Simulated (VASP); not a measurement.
Input of a VASP 6.6.1 run:

Contents of INCAR:

```
SYSTEM = Ga
  ALGO = Fast
  EDIFF = 1E-6
  ENCUT = 520
  GGA = PS
  ISIF = 2
  ISMEAR = 0
  LASPH = .True.
  LCHARG = .False.
  LREAL = .False.
  LWAVE = .False.
  NBANDS = 34
  NELM = 60
  PREC = Accurate
  SIGMA = 0.1
```

KPOINTS

```
k-points
0
Gamma
  10 10 8
  0 0 0
```

POSCAR

```
Ga
1.0
    3.9434887216     -2.4305135594      0.0143087717
    3.9434887216      2.4305135594     -0.0143087717
    0.0000000000     -0.0276027621      4.7200723191
Ga
4
Direct
    0.9975803165      0.3334256599      0.2527428222
    0.3334256599      0.9975803165      0.7472571778
    0.0083132529      0.6606807708      0.7480704269
    0.6606807708      0.0083132529      0.2519295731
```

Potentials or basis: VASP PAW PBE potentials, release 64 (Ga_d).

Run with:

```sh
$ cat potpaw_PBE.64/Ga_d/POTCAR > POTCAR
$ mpirun -np 1 vasp_std > vasp.out
```

(1) What does it give for the band gap on the k mesh?

(2) Estimate the pressure.

(3) Estimate the largest force.

Answers

(1) zero (bands 26 and 27 overlap by 0.54 eV).

(2) -5.1 GPa.

(3) 0.236 eV/Å.

Caveat: the cell differs from its parent crystal (strained and its atoms moved); the cell stands under tension; the PAW data sets were made with another functional, which shifts forces and pressure a little.

Timing: the PBEsol single point behind this (4 atoms in its input) needed 7.9 min (wall time) on one MPI rank of AMD EPYC 9755. The host was shared, so the time is rough.
